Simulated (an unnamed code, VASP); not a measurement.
# MgO2 in VASP and in the unnamed code

```
CELL_PARAMETERS angstrom
1.58069 0.91261 3.59880
-1.58069 0.91261 3.59880
0.00000 -1.82522 3.59880
ATOMIC_POSITIONS crystal
Mg 0.00000 0.00000 0.00000
O 0.42879 0.42879 0.42879
O 0.57121 0.57121 0.57121
```

Change from the starting cell: strain -0.015 along x and y, +0.030 along z, atoms carried along.

Alike in both runs: task single point; functional PBEsol; k mesh 12 × 12 × 12; occupations gaussian, width 0.05 eV; no spin polarisation.

```csv
,VASP,unnamed code
version,VASP 6.6.1,unnamed code
potentials or method,"VASP PAW PBE potentials, release 64 (Mg_sv, O)","scalar-relativistic, plane waves, PAW"
plane-wave cutoff (eV),840,420
valence electrons in the cell,22,22
```

VASP gave:

* gap on the k mesh at the Fermi level (eV): 1.58
* least direct gap on the mesh (eV): 1.58
* pressure (GPa): -6.5
* traceless stress, the component that is largest in VASP (GPa): -12.86
* rms of the force components (eV/Å): 0.479

Question: Estimate the unnamed code's values.

Answer: gap on the k mesh at the Fermi level (eV): 1.60; least direct gap on the mesh (eV): 1.60; pressure (GPa): -6.7; traceless stress, the component that is largest in VASP (GPa): -13.36; rms of the force components (eV/Å): 0.516.

VASP's potentials were made for PBE, not for PBEsol. Atom by atom the forces differ by 0.036 eV/Å (rms over components).

How long it took:

|  | VASP | unnamed code |
| --- | --- | --- |
| wall time | not given | 3.6 s |
| run on | 1 core | 1 thread |
| processor | Intel Xeon Platinum 8559C (Emerald Rapids) | Arm Neoverse V2 |
| launch command | `mpirun -np 1 vasp_std > vasp.out` | `dft run input.yaml --threads 1 --pin off --max-ram 2560MiB --backend cpu --events-out ev --progress --plain --runs-dir out` |

Each run was timed once on a host shared with other jobs, which can slow it. A time includes anything else that the run computed. The unnamed code was a development build.
